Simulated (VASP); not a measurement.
Set up this calculation in VASP 6.6.1, as the native input.

```
Task                   : single point
Functional             : PBE
Dispersion             : D3(BJ)
Potentials or basis    : VASP PAW PBE potentials, release 64 (Ga_d, P, Pt)
Cutoff                 : 400 eV
k mesh                 : 9 × 9 × 1
Occupations            : gaussian, width 0.05 eV
Spin                   : collinear spin
Starting moments       : [0.0, 0.0, 2.0] μB
Dipole correction      : yes
Further INCAR settings : ALGO = Normal; EDIFF = 1e-06; NBANDS = 25; NELMDL = -8
```

The structure of GaPPt lies in POSCAR:

```
GaPPt
1.0
    3.8812079347      0.0000000000      0.0000000000
   -1.9406039674      3.3612246689      0.0000000000
    0.0000000000      0.0000000000     15.8968054313
Ga P Pt
1 1 1
Direct
    0.3333333333      0.6666666667      0.2765842137
    0.6666666667      0.3333333334      0.2516228822
    0.6666666667      0.8333333334      0.4037384815
```

The input as run:

INCAR

```
SYSTEM = GaPPt
PREC = Accurate ; ENCUT = 400
EDIFF = 1E-6 ; ISMEAR = 0
SIGMA = 0.05 ; LREAL = .FALSE.
LASPH = .TRUE. ; NELM = 200
ALGO = Normal ; ISIF = 2
LWAVE = .FALSE. ; LCHARG = .FALSE.
ISPIN = 2 ; MAGMOM = 0 0 2
LORBIT = 11 ; LMAXMIX = 4
LDIPOL = .TRUE. ; IDIPOL = 3
DIPOL = 0.5 0.5 0.311 ; GGA = PE
IVDW = 12 ; NBANDS = 25
GGA_COMPAT = .FALSE. ; NELMDL = -8
```

KPOINTS

```
regular mesh
0
G
  9 9 1
  0 0 0
```

Potentials or basis: VASP PAW PBE potentials, release 64 (Ga_d, P, Pt).

Run with:

```sh
$ cat potpaw_PBE.64/Ga_d/POTCAR potpaw_PBE.64/P/POTCAR potpaw_PBE.64/Pt/POTCAR > POTCAR
$ mpirun -np 1 vasp_std > vasp.out
```

It gave:

```yaml
Largest_force: 0.987 eV/Å
Band_gap_on_the_k_mesh: zero (filled and empty bands overlap)
Net_moment: 0.00 μB per cell
Valence_electrons_inside_the_program's_atomic_spheres: Ga 11.86; P 2.50; Pt 8.95
Dispersion_energy_per_atom: -0.223 eV
```

Caveat: spin-orbit coupling is left out, which moves the levels of the heavy elements.

It took 6.6 min on 1 thread of Intel Xeon 8481C, on a shared host, peak memory 0.44 GiB.
